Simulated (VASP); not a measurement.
A run of VASP 6.6.1 is set up as follows.

Contents of INCAR:

```
SYSTEM = F
  PREC = Accurate
  ENCUT = 600
  EDIFF = 1E-6
  ISMEAR = 1
  SIGMA = 0.01
  LREAL = .False.
  LASPH = .True.
  NELM = 120
  ALGO = Normal
  ISIF = 2
  LWAVE = .False.
  LCHARG = .False.
  GGA = PS
  NBANDS = 22
  GGA_COMPAT = .False.
```

The input KPOINTS:

```
regular mesh
0
Gamma
  8 8 4
  0 0 0
```

The input POSCAR:

```
F
1.0
    2.6504942700     -1.5173207700      0.0000000000
    2.6504942700      1.5173207700      0.0000000000
   -2.1034238900      0.0000000000      6.7261075100
F
4
Direct
    0.5044951300      0.5044951300      0.4008501100
    0.0853581600      0.0853581600      0.0986032600
    0.4955048700      0.4955048700      0.5991498900
    0.9146418400      0.9146418400      0.9013967400
```

Potentials or basis: VASP PAW PBE potentials, release 64 (F).

Launch:

```console
$ cat potpaw_PBE.64/F/POTCAR > POTCAR
$ mpirun -np 1 vasp_std > vasp.out
```

Problem. What does it give for the band gap on the k mesh?

Solution. 2.41 eV (least direct gap 2.48 eV).

Problem. Estimate the largest force.

Solution. 0.033 eV/Å.

Problem. What does it give for the pressure?

Solution. 0.8 GPa.

Stress tensor (GPa, compression positive):
```
 0.95  0.00 -0.10
 0.00  0.98  0.00
-0.10  0.00  0.58
```

Caveat: this functional lacks dispersion, which holds the molecules together, so the pressure and a relaxed volume are unreliable; the PAW data sets were made with another functional, which shifts forces and pressure a little. A k mesh can miss the band edges.

Timing: the PBEsol single point behind this (4 atoms in its input) needed 2 min on one MPI rank of Intel Xeon (Emerald Rapids). The host was shared with other jobs, which can slow a run.
